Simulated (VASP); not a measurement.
# Ge16N (a cell with a defect) in VASP: relaxation of the atoms with PBE+D3(BJ)

Aim: the relaxation of the atoms of Ge16N (a cell with a defect) with PBE+D3(BJ).

Program: VASP 6.6.1. These are calculated values, not measurements. Logs are shortened: lines on timing, memory, paths and dates and some standing lists are left out, and cuts for length are marked.

### Step 1. The cell of the first run

The cell holds a defect, 17 atoms: a = 8.004 Å, b = 8.004 Å, c = 8.004 Å, α = 60.00°, β = 60.00°, γ = 60.00°.

### Step 2. Relaxation of the atoms, PBE+D3(BJ)

File INCAR:

```
SYSTEM = Ge16N
PREC = Accurate
ENCUT = 520
EDIFF = 1E-7
ISMEAR = -1
SIGMA = 0.1
LREAL = Auto
LASPH = .TRUE.
NELM = 60
ALGO = Normal
ISIF = 2
LWAVE = .FALSE.
LCHARG = .FALSE.
GGA = PE
IVDW = 12
IBRION = 2
NSW = 45
EDIFFG = -0.08
KPAR = 2
```

File KPOINTS:

```
regular mesh
0
G
  2 2 2
  0 0 0
```

File POSCAR:

```
Ge16N
1.0
    0.0000000000      5.6600000000      5.6600000000
    5.6600000000      0.0000000000      5.6600000000
    5.6600000000      5.6600000000      0.0000000000
Ge N
16 1
Direct
    0.0000000000      0.0000000000      0.0000000000
    0.1250000000      0.1250000000      0.1250000000
    0.0000000000      0.0000000000      0.5000000000
    0.1250000000      0.1250000000      0.6250000000
    0.0000000000      0.5000000000      0.0000000000
    0.1250000000      0.6250000000      0.1250000000
    0.0000000000      0.5000000000      0.5000000000
    0.1250000000      0.6250000000      0.6250000000
    0.5000000000      0.0000000000      0.0000000000
    0.6250000000      0.1250000000      0.1250000000
    0.5000000000      0.0000000000      0.5000000000
    0.6250000000      0.1250000000      0.6250000000
    0.5000000000      0.5000000000      0.0000000000
    0.6250000000      0.6250000000      0.1250000000
    0.5000000000      0.5000000000      0.5000000000
    0.6250000000      0.6250000000      0.6250000000
    0.7597956000      0.7495530000      0.7414225000
```

Potentials or basis: VASP PAW PBE potentials, release 64 (Ge_d, N).

Launch:

```
> cat potpaw_PBE.64/Ge_d/POTCAR potpaw_PBE.64/N/POTCAR > POTCAR
> mpirun -np 4 vasp_std > vasp.out
```

OUTCAR:

```text
SYSTEM = Ge16N
   PREC = Accurate
   ENCUT = 520
   EDIFF = 1E-7
   ISMEAR = -1
   LREAL = Auto
   LASPH = .TRUE.
   NELM = 60
   ISIF = 2
   GGA = PE
   IVDW = 12
   IBRION = 2
   NSW = 45
   EDIFFG = -0.08
 IVDW          = 12

 ion  position               nearest neighbor table
   1  0.000  0.000  0.000-   2 2.45   4 2.45   6 2.45  10 2.45
   2  0.125  0.125  0.125-   1 2.45   3 2.45   5 2.45   9 2.45
   3  0.000  0.000  0.500-   2 2.45   4 2.45   8 2.45  12 2.45
   4  0.125  0.125  0.625-   1 2.45   3 2.45   7 2.45  11 2.45
   5  0.000  0.500  0.000-   2 2.45   6 2.45   8 2.45  14 2.45
   6  0.125  0.625  0.125-   1 2.45   5 2.45   7 2.45  13 2.45
[... 8 lines left out ...]
  15  0.500  0.500  0.500-   8 2.45  12 2.45  14 2.45  16 2.45
  16  0.625  0.625  0.625-   7 2.45  11 2.45  13 2.45  15 2.45
  17  0.760  0.750  0.741-

  LATTYP: Found a face centered cubic cell.
 ALAT       =    11.3200000000

  Lattice vectors:

 A1 = (   0.0000000000,   5.6600000000,   5.6600000000)
 A2 = (   5.6600000000,   0.0000000000,   5.6600000000)
 A3 = (   5.6600000000,   5.6600000000,   0.0000000000)

Analysis of symmetry for initial positions (statically):
=====================================================================
 Subroutine PRICEL returns:
 Original cell was already a primitive cell.

 Routine SETGRP: Setting up the symmetry group for a
 face centered cubic supercell.

 Subroutine GETGRP returns: Found  1 space group operations
 (whereof  1 operations were pure point group operations)
 out of a pool of 48 trial point group operations.

The static configuration has the point symmetry C_1 .

Analysis of symmetry for dynamics (positions and initial velocities):
=====================================================================
 Subroutine PRICEL returns:
 Original cell was already a primitive cell.

 Routine SETGRP: Setting up the symmetry group for a
 face centered cubic supercell.

 Subroutine GETGRP returns: Found  1 space group operations
 (whereof  1 operations were pure point group operations)
 out of a pool of 48 trial point group operations.

The dynamic configuration has the point symmetry C_1 .

 Subroutine INISYM returns: Found  1 space group operations
 (whereof  1 operations are pure point group operations),
 and found     1 'primitive' translations

----------------------------------------------------------------------------------------

                                     Primitive cell

  volume of cell :     362.6430

  direct lattice vectors                    reciprocal lattice vectors
     0.000000000  5.660000000  5.660000000    -0.088339223  0.088339223  0.088339223
     5.660000000  0.000000000  5.660000000     0.088339223 -0.088339223  0.088339223
     5.660000000  5.660000000  0.000000000     0.088339223  0.088339223 -0.088339223

  length of vectors
     8.004448763  8.004448763  8.004448763     0.153008022  0.153008022  0.153008022

  position of ions in fractional coordinates (direct lattice)
     0.000000000  0.000000000  0.000000000
     0.125000000  0.125000000  0.125000000
     0.000000000  0.000000000  0.500000000
     0.125000000  0.125000000  0.625000000
     0.000000000  0.500000000  0.000000000
     0.125000000  0.625000000  0.125000000
[... 9 lines left out ...]
     0.625000000  0.625000000  0.625000000
     0.759795600  0.749553000  0.741422500

  ion indices of the primitive-cell ions
   primitive index   ion index
                 1           1
                 2           2
                 3           3
                 4           4
                 5           5
                 6           6
[... 9 lines left out ...]
                16          16
                17          17

----------------------------------------------------------------------------------------

 KPOINTS: regular mesh

Automatic generation of k-mesh.
 Grid dimensions read from file:
 generate k-points for:    2    2    2

 Generating k-lattice:

  Cartesian coordinates                     Fractional coordinates (reciprocal lattice)
    -0.044169611  0.044169611  0.044169611     0.500000000  0.000000000  0.000000000
     0.044169611 -0.044169611  0.044169611     0.000000000  0.500000000  0.000000000
     0.044169611  0.044169611 -0.044169611     0.000000000  0.000000000  0.500000000

  Length of vectors
     0.076504011  0.076504011  0.076504011

  Shift w.r.t. Gamma in fractional coordinates (k-lattice)
     0.000000000  0.000000000  0.000000000

 Subroutine IBZKPT returns following result:
 ===========================================

 Found      8 irreducible k-points:

 Following reciprocal coordinates:
            Coordinates               Weight
  0.000000  0.000000  0.000000      1.000000
  0.500000  0.000000  0.000000      1.000000
  0.000000  0.500000  0.000000      1.000000
  0.000000  0.000000  0.500000      1.000000
  0.500000  0.500000  0.500000      1.000000
  0.500000  0.500000  0.000000      1.000000
  0.000000  0.500000  0.500000      1.000000
  0.500000  0.000000  0.500000      1.000000
   k-points           NKPTS =      8   k-points in BZ     NKDIM =      8   number of bands    NBANDS=    138
   number of dos      NEDOS =    301   number of ions     NIONS =     17
   total plane-waves  NPLWV = 216000
   dimension x,y,z NGX =    60 NGY =   60 NGZ =   60
   dimension x,y,z NGXF=   120 NGYF=  120 NGZF=  120
   ions per type =              16   1
   NGX,Y,Z   is equivalent  to a cutoff of  12.46, 12.46, 12.46 a.u.
   NGXF,Y,Z  is equivalent  to a cutoff of  24.92, 24.92, 24.92 a.u.
 SYSTEM =  Ge16N
   PREC   = accura    normal or accurate (medium, high low for compatibility)
   ISTART =      0    job   : 0-new  1-cont  2-samecut
   ICHARG =      2    charge: 1-file 2-atom 10-const
   ISPIN  =      1    spin polarized calculation?
   LNONCOLLINEAR =      F non collinear calculations
   LSORBIT =      F    spin-orbit coupling
   LASPH  =      T    aspherical Exc in radial PAW
   ENCUT  =  520.0 eV  38.22 Ry    6.18 a.u.  14.88 14.88 14.88*2*pi/ulx,y,z
   NELM   =     60;   NELMIN=  2; NELMDL= -5     # of ELM steps
   EDIFF  = 0.1E-06   stopping-criterion for ELM
   LREAL  =      T    real-space projection
   EDIFFG = -.8E-01   stopping-criterion for IOM
   NSW    =     45    number of steps for IOM
   IBRION =      2    ionic relax: 0-MD 1-quasi-New 2-CG
   NFREE  =      1    steps in history (QN), initial steepest desc. (CG)
   ISIF   =      2    stress and relaxation
   ISYM   =      2    0-nonsym 1-usesym 2-fastsym
   POTIM  = 0.5000    time-step for ionic-motion
   TEBEG  =    0.0;   TEEND  =   0.0 temperature during run
   PSTRESS=    0.0 pullay stress
   NELECT =     229.0000    total number of electrons
   NUPDOWN=      -1.0000    fix difference up-down
   EMIN   =  10.00;   EMAX   =-10.00  energy-range for DOS
   EFERMI =   0.00;   METHOD = LEGACY
   ISMEAR =    -1;   SIGMA  =   0.10  broadening in eV -4-tet -1-fermi 0-gaus
   EFERMI_NEDOS =   21; number of points for ismear=-14 and -15
   IALGO  =     38    algorithm
   IMIX   =      4    mixing-type and parameters
     AMIX     =   0.40;   BMIX     =  1.00
     AMIX_MAG =   1.60;   BMIX_MAG =  1.00
  volume/ion in A,a.u.               =      21.33       143.96
  Fermi-wavevector in a.u.,A,eV,Ry     =   1.404517  2.654152 26.839765  1.972667
  Thomas-Fermi vector in A             =   2.527070
   LORBIT       =      0    0 simple, 1 ext, 2 COOP (PROOUT), +10 PAW based schemes
   GGA     = PE    functional components
   LHFCALC =     F    Hartree Fock is set to
   AEXX    =    0.0000 exact exchange contribution
   IVDW    =    12    specifies the selected vdW correction
   LEPSILON=     F    determine dielectric tensor
   LRPA    =     F    only Hartree local field effects (RPA)
 conjugate gradient relaxation of ions
 non-spin polarized calculation
  energy-cutoff  :      520.00
  volume of cell :      362.64
 maximum number of plane-waves:      9841
 NGX is ok and might be reduce to    60

--------------------------------------- Ionic step        1  -------------------------------------------

 number of electron     229.0000168 magnetization

 Free energy of the ion-electron system (eV)
  ---------------------------------------------------
  ext. energy  EPLUGINS =         0.00000000
  ---------------------------------------------------
  free energy    TOTEN  =       -74.42791416 eV

  energy without entropy =      -74.18613235  energy(sigma->0) =      -74.30702325

------------------------ aborting loop because EDIFF is reached ----------------------------------------

 Edisp (eV)   -5.00895

 E8    (eV) :    -2.2183

  FORCE on cell =-STRESS in cart. coord.  units (eV):
  Direction    XX          YY          ZZ          XY          YZ          ZX
  --------------------------------------------------------------------------------------
  -------------------------------------------------------------------------------------
  Total       5.88583     5.92481     5.88293     0.14326    -0.13820     0.04211
  in kB      26.00394    26.17614    25.99111     0.63293    -0.61058     0.18603
  external pressure =       26.06 kB  Pullay stress =        0.00 kB
[... 142 lines left out ...]
  FREE ENERGIE OF THE ION-ELECTRON SYSTEM (eV)
  ---------------------------------------------------
  free  energy   TOTEN  =       -79.7380075762 eV

  energy  without entropy=      -79.5075587739  energy(sigma->0) =      -79.62278318

[... ionic steps 4 to 41 ...]

--------------------------------------- Ionic step       42  -------------------------------------------

 number of electron     229.0000015 magnetization

------------------------ aborting loop because EDIFF is reached ----------------------------------------

 Edisp (eV)   -5.01706

 E8    (eV) :    -2.2234
[... 99 lines left out ...]
  energy  without entropy=      -80.6234384409  energy(sigma->0) =      -80.67305885

--------------------------------------- Ionic step       44  -------------------------------------------

 number of electron     229.0000064 magnetization

 Free energy of the ion-electron system (eV)
  ---------------------------------------------------
  ext. energy  EPLUGINS =         0.00000000
  ---------------------------------------------------
  free energy    TOTEN  =       -75.70653030 eV

  energy without entropy =      -75.60671951  energy(sigma->0) =      -75.65662491

 E-fermi :   4.8378     XC(G=0): -10.0663

 val. band max:        4.7352899940   @ k =   0.5000   0.5000   0.5000
 cond. band min:       4.9652498235   @ k =   0.0000   0.0000   0.0000
 fundamental gap:      0.2299598296
 Fermi energy:         4.8377797385

 k-point     1 :       0.0000    0.0000    0.0000
  band No.  band energies     occupation
      1     -19.8545      2.00000
      2     -19.8393      2.00000
      3     -19.8387      2.00000
      4     -19.7860      2.00000
      5     -19.7844      2.00000
      6     -19.7698      2.00000
[... 1021 lines left out ...]
    125       9.1068      0.00000
    126       9.2464      0.00000
 [bands above 126 left out]

------------------------ aborting loop because EDIFF is reached ----------------------------------------

 Edisp (eV)   -5.01844

 E8    (eV) :    -2.2239

  FORCE on cell =-STRESS in cart. coord.  units (eV):
  Direction    XX          YY          ZZ          XY          YZ          ZX
  --------------------------------------------------------------------------------------
  -------------------------------------------------------------------------------------
  Total       7.40476     7.46196     7.39714    -0.33484     0.33226     0.22874
  in kB      32.71464    32.96738    32.68101    -1.47936     1.46793     1.01059
  external pressure =       32.79 kB  Pullay stress =        0.00 kB
[... 32 lines left out ...]
  FREE ENERGIE OF THE ION-ELECTRON SYSTEM (eV)
  ---------------------------------------------------
  free  energy   TOTEN  =       -80.7249688923 eV

  energy  without entropy=      -80.6251581017  energy(sigma->0) =      -80.67506350

 reached required accuracy - stopping structural energy minimisation
```

Run time: 1.6 h. Hardware: 4 MPI ranks of Intel Xeon Platinum 8488C (Sapphire Rapids), shared host; peak memory 0.44 GiB.

What came out:

| Property | Result |
| --- | --- |
| Free energy | -80.7250 eV |
| Energy gained by relaxing | 75.8 meV/atom |
| Ionic steps | 44 |
| Pressure after relaxing | 3.3 GPa |
| Largest force after relaxing | 0.065 eV/Å |
| Band gap on the k mesh | zero (an odd number of electrons rules out a gap without spin polarisation) |
| Dispersion energy per atom | -0.295 eV |

Forces on the atoms (eV/Å):
```
Ge   0.037  0.038 -0.032
Ge   0.007 -0.003 -0.003
Ge  -0.034  0.025  0.010
Ge   0.024  0.001 -0.026
Ge  -0.010 -0.026  0.008
Ge   0.003 -0.003 -0.011
Ge  -0.011  0.024  0.035
Ge   0.015 -0.026 -0.013
Ge  -0.008  0.007 -0.012
Ge  -0.020 -0.005  0.016
Ge   0.001 -0.029  0.000
Ge   0.000  0.021 -0.014
Ge   0.010  0.007  0.008
Ge   0.003 -0.001  0.002
Ge   0.000 -0.002 -0.001
Ge   0.015  0.020  0.002
N   -0.032 -0.048  0.029
```

The path:
| step | energy change (eV) | largest force (eV/Å) | pressure (GPa) |
| --- | --- | --- | --- |
| 1 | 0.0000 | 1.0277 | 2.61 |
| 3 | -0.3011 | 0.6174 | 3.32 |
| 5 | -0.3584 | 0.8513 | 4.05 |
| 7 | -0.5841 | 0.5166 | 4.29 |
| 9 | -0.6034 | 0.2859 | 4.37 |
| 11 | -0.6180 | 0.1642 | 4.47 |
| 13 | -0.6248 | 0.1934 | 4.49 |
| 15 | -0.6101 | 0.7653 | 4.61 |
| 17 | -0.6391 | 0.3894 | 4.51 |
| 19 | -0.6549 | 0.5545 | 4.51 |
| 21 | -0.6706 | 0.8203 | 4.55 |
| 23 | -0.7011 | 1.2964 | 4.60 |
| 25 | -0.8260 | 1.0425 | 4.50 |
| 27 | -0.9887 | 0.6573 | 4.19 |
| 29 | -1.0603 | 0.7508 | 3.83 |
| 31 | -1.1501 | 0.5799 | 3.47 |
| 33 | -1.2320 | 0.3008 | 3.44 |
| 35 | -1.2521 | 0.2219 | 3.41 |
| 37 | -1.2633 | 0.1480 | 3.33 |
| 39 | -1.2715 | 0.1135 | 3.37 |
| 41 | -1.2784 | 0.1449 | 3.35 |
| 43 | -1.2858 | 0.0945 | 3.30 |
| 44 | -1.2881 | 0.0647 | 3.28 |

Final structure:
```yaml
crystal:
  lattice:
    - [0.00000, 5.66000, 5.66000]
    - [5.66000, 0.00000, 5.66000]
    - [5.66000, 5.66000, 0.00000]
  atoms:
    - { symbol: Ge, position: [0.98345, 0.98326, 0.04999] }
    - { symbol: Ge, position: [0.13285, 0.13169, 0.12468] }
    - { symbol: Ge, position: [0.01928, 0.02021, 0.49561] }
    - { symbol: Ge, position: [0.10915, 0.10802, 0.67486] }
    - { symbol: Ge, position: [0.99148, 0.50479, 0.99901] }
    - { symbol: Ge, position: [0.13289, 0.61080, 0.12468] }
    - { symbol: Ge, position: [0.01926, 0.46492, 0.49563] }
    - { symbol: Ge, position: [0.07546, 0.64987, 0.62478] }
    - { symbol: Ge, position: [0.50592, 0.99085, 0.99821] }
    - { symbol: Ge, position: [0.61086, 0.13204, 0.12513] }
    - { symbol: Ge, position: [0.46574, 0.01922, 0.49575] }
    - { symbol: Ge, position: [0.65063, 0.07459, 0.62436] }
    - { symbol: Ge, position: [0.50590, 0.50506, 0.99821] }
    - { symbol: Ge, position: [0.61676, 0.61606, 0.15108] }
    - { symbol: Ge, position: [0.49008, 0.48973, 0.53052] }
    - { symbol: Ge, position: [0.65066, 0.65039, 0.62440] }
    - { symbol: N, position: [0.79942, 0.79807, 0.60452] }
```

Caveat: the k points lie up to 0.48 Å⁻¹ apart, too coarse for converged energies and pressures of a metal; an odd number of electrons without spin polarisation forces a metal; a magnetic or distorted state may lie lower; the relaxation stopped at a loose force limit of 0.08 eV/Å, so its end isn't a converged minimum.

The gap in the log of VASP goes by the Fermi energy; the results here count the filled bands.